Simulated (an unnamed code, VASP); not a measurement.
# NaCa2H2 in VASP and in the unnamed code

File INCAR:

```
PREC = Accurate ; ENCUT = 970
EDIFF = 1E-7 ; ISMEAR = 0
SIGMA = 0.1 ; LREAL = F
LASPH = T ; NELM = 120
ALGO = Normal ; ISIF = 3
LWAVE = F ; LCHARG = F
GGA = PE ; IBRION = 2
NSW = 90 ; EDIFFG = -0.04
GGA_COMPAT = F ; NELMIN = 4
```

File KPOINTS:

```
regular mesh
0
Gamma
  6 6 6
```

Contents of POSCAR:

```
NaCa2H2
1.0
    4.6312130500      0.0000000000      0.0000000000
   -2.3156065300      4.0107481500      0.0000000000
    0.0000000000      0.0000000000      3.7054970600
Na Ca H
1 2 2
Direct
    0.0000000000      0.0000000000      0.6483049900
    0.3333333300      0.6666666700      0.0467269100
    0.6666666700      0.3333333300      0.0467269100
    0.3333333300      0.6666666700      0.6211387100
    0.6666666700      0.3333333300      0.6211387100
```

Input for the unnamed code:

```yaml
crystal:
  lattice:
    - [4.63121305, 0.0, 0.0]
    - [-2.31560653, 4.01074815, 0.0]
    - [0.0, 0.0, 3.70549706]
  atoms:
    - { symbol: Na, position: [0.0, 0.0, 0.64830499] }
    - { symbol: Ca, position: [0.33333333, 0.66666667, 0.04672691] }
    - { symbol: Ca, position: [0.66666667, 0.33333333, 0.04672691] }
    - { symbol: H, position: [0.33333333, 0.66666667, 0.62113871] }
    - { symbol: H, position: [0.66666667, 0.33333333, 0.62113871] }
basis:
  ecutwfc: 420
kpoints:
  mp_grid: { grid: [6, 6, 6] }
hamiltonian:
  xc: pbe
scf:
  occupations: { method: gaussian, width: 0.1 }
  lower_state_search: "off"
output:
  forces: true
  stress: true
  eigenvalues: true
relax:
  adjacent_minimum: "off"
  f_tol: 0.04
  max_steps: 70
  cell: { stress_tol: 0.4 }
```

Alike in both runs: task relaxation of cell and atoms; functional PBE; k mesh 6 × 6 × 6; occupations gaussian, width 0.1 eV; no spin polarisation.

|  | VASP | unnamed code |
| --- | --- | --- |
| version | VASP 6.6.1 | unnamed code |
| potentials or method | VASP PAW PBE potentials, release 64 (Na_sv, Ca_sv, H), cutoff 970 eV | scalar-relativistic, plane waves, PAW |
| valence electrons in the cell | 31 | 31 |

```tsv
	VASP	unnamed code	unnamed code less VASP
gap on the k mesh at the Fermi level, each at its own relaxed structure (eV)	none	none	-
relaxed volume (Å³/atom)	25.92	30.20	+4.282
relaxed length of the cell vector where the two differ most in proportion (Å)	5.954	6.444	+0.4899
```

A gap of «none» marks a metal or a gap that the smearing closes. One of these differences is far larger than is usual between the two programs; its cause wasn't traced.

Noted on VASP's run: the volume moved by over 15 %.

Time and hardware:

|  | VASP | unnamed code |
| --- | --- | --- |
| wall time | not given | 134 s |
| run on | 1 core | 1 thread |
| processor | Intel Xeon Platinum 8259CL (Skylake/Cascade Lake) | Intel Xeon at 2.5 GHz (Skylake/Cascade Lake) |
| launch command | `mpirun -np 1 vasp_std > vasp.out` | `dft run input.yaml --threads 1 --pin off --max-ram 2560MiB --backend cpu --events-out ev --progress --plain --runs-dir out` |

Each time is that of a single run on a shared host, so it is rough. The unnamed code's time covers its whole relaxation, of 12 steps. The unnamed code was a development build. These times show the scale of the cost.
